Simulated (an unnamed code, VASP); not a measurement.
**V in VASP and in the unnamed code**

```
CELL_PARAMETERS angstrom
-1.49120 1.49120 1.49120
1.49120 -1.49120 1.49120
1.49120 1.49120 -1.49120
ATOMIC_POSITIONS crystal
V 0.00000 0.00000 0.00000
```

Alike in both runs: task single point; functional PBE; k mesh 8 × 8 × 8; occupations gaussian, width 0.1 eV; collinear spin.

```csv
,VASP,unnamed code
version,VASP 6.6.1,unnamed code
potentials or method,"VASP PAW PBE potentials, release 64 (V_sv)","scalar-relativistic, plane waves, PAW"
plane-wave cutoff (eV),500,420
valence electrons in the cell,13,13
```

|  | VASP | unnamed code | unnamed code less VASP |
| --- | --- | --- | --- |
| gap on the k mesh at the Fermi level (eV) | none | none | - |
| pressure (GPa) | 1.5 | 1.4 | -0.12 |
| net moment per atom (μB) | 0.00 | 0.00 | 0.000 |

A gap of «none» marks a metal or a gap that the smearing closes. The functional is the same, so the differences come from potentials, cutoffs and numerics. The unnamed code's warnings: seeded moment not kept.

The k mesh is coarse, so the values compare programs but aren't converged.
